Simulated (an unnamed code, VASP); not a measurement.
# One calculation of CsScCl3, two programs

INCAR

```
SYSTEM = CsScCl3
ALGO = Normal ; EDIFF = 1E-6
EDIFFG = -0.04 ; ENCUT = 600
GGA = PE ; IBRION = 2
ISIF = 3 ; ISMEAR = 0
LASPH = .TRUE. ; LCHARG = .FALSE.
LREAL = .FALSE. ; LWAVE = .FALSE.
NELM = 100 ; NSW = 90
PREC = Accurate ; SIGMA = 0.1
```

File KPOINTS:

```
k-points
0
G
  4 4 4
  0 0 0
```

Contents of POSCAR:

```
CsScCl3
1.0
   -3.7111380201      3.7111380201      4.9188904635
    3.7111380201     -3.7111380201      4.9188904635
    3.7111380201      3.7111380201     -4.9188904635
Cs Sc Cl
2 2 6
Direct
    0.2500000000      0.2500000000      0.0000000000
    0.7500000000      0.7500000000      0.0000000000
    0.5000000000      0.0000000000      0.5000000000
    0.0000000000      0.5000000000      0.5000000000
    0.7500000000      0.2500000000      0.5000000000
    0.2500000000      0.7500000000      0.5000000000
    0.7320000000      0.2320000000      0.9640000000
    0.2320000000      0.2680000000      0.5000000000
    0.2680000000      0.7680000000      0.0360000000
    0.7680000000      0.7320000000      0.5000000000
```

Input for the unnamed code:

```yaml
crystal:
  lattice:
    - [-3.7111380201, 3.7111380201, 4.9188904635]
    - [3.7111380201, -3.7111380201, 4.9188904635]
    - [3.7111380201, 3.7111380201, -4.9188904635]
  atoms:
    - { symbol: Cs, position: [0.25, 0.25, 0.0] }
    - { symbol: Cs, position: [0.75, 0.75, 0.0] }
    - { symbol: Sc, position: [0.5, 0.0, 0.5] }
    - { symbol: Sc, position: [0.0, 0.5, 0.5] }
    - { symbol: Cl, position: [0.75, 0.25, 0.5] }
    - { symbol: Cl, position: [0.25, 0.75, 0.5] }
    - { symbol: Cl, position: [0.732, 0.232, 0.964] }
    - { symbol: Cl, position: [0.232, 0.268, 0.5] }
    - { symbol: Cl, position: [0.268, 0.768, 0.036] }
    - { symbol: Cl, position: [0.768, 0.732, 0.5] }
basis:
  ecutwfc: 420
kpoints:
  mp_grid: { grid: [4, 4, 4] }
hamiltonian:
  xc: pbe
scf:
  occupations: { method: gaussian, width: 0.1 }
  lower_state_search: "off"
output:
  forces: true
  stress: true
  eigenvalues: true
relax:
  adjacent_minimum: "off"
  f_tol: 0.04
  max_steps: 70
  cell: { stress_tol: 0.4 }
```

Alike in both runs: task relaxation of cell and atoms; functional PBE; k mesh 4 × 4 × 4; occupations gaussian, width 0.1 eV; no spin polarisation.

```csv
,VASP,unnamed code
version,VASP 6.6.1,unnamed code
potentials or method,"VASP PAW PBE potentials, release 64 (Cs_sv, Sc_sv, Cl)","scalar-relativistic, plane waves, PAW"
plane-wave cutoff (eV),600,420
valence electrons in the cell,82,82
```

```csv
,VASP,unnamed code,unnamed code less VASP
"gap on the k mesh at the Fermi level, each at its own relaxed structure (eV)",none,none,-
relaxed volume (Å³/atom),27.98,27.91,-0.073
relaxed length of the cell vector where the two differ most in proportion (Å),7.345,7.334,-0.0106
```

A gap of «none» marks a metal or a gap that the smearing closes.

Spin-orbit coupling is off throughout.

Time and hardware:

|  | unnamed code | VASP |
| --- | --- | --- |
| wall time | 54 s | not given |
| run on | 1 thread | 1 core |
| processor | Arm Neoverse V2 | Intel Xeon 6975P-C (Granite Rapids) |
| launch command | `dft run input.yaml --threads 1 --pin off --max-ram 2560MiB --backend cpu --events-out ev --progress --plain --runs-dir out` | `mpirun -np 1 vasp_std > vasp.out` |

Each time is that of a single run on a shared host, so it is rough. The unnamed code's time covers its whole relaxation, of 5 steps. The unnamed code was a development build. These times show the scale of the cost.
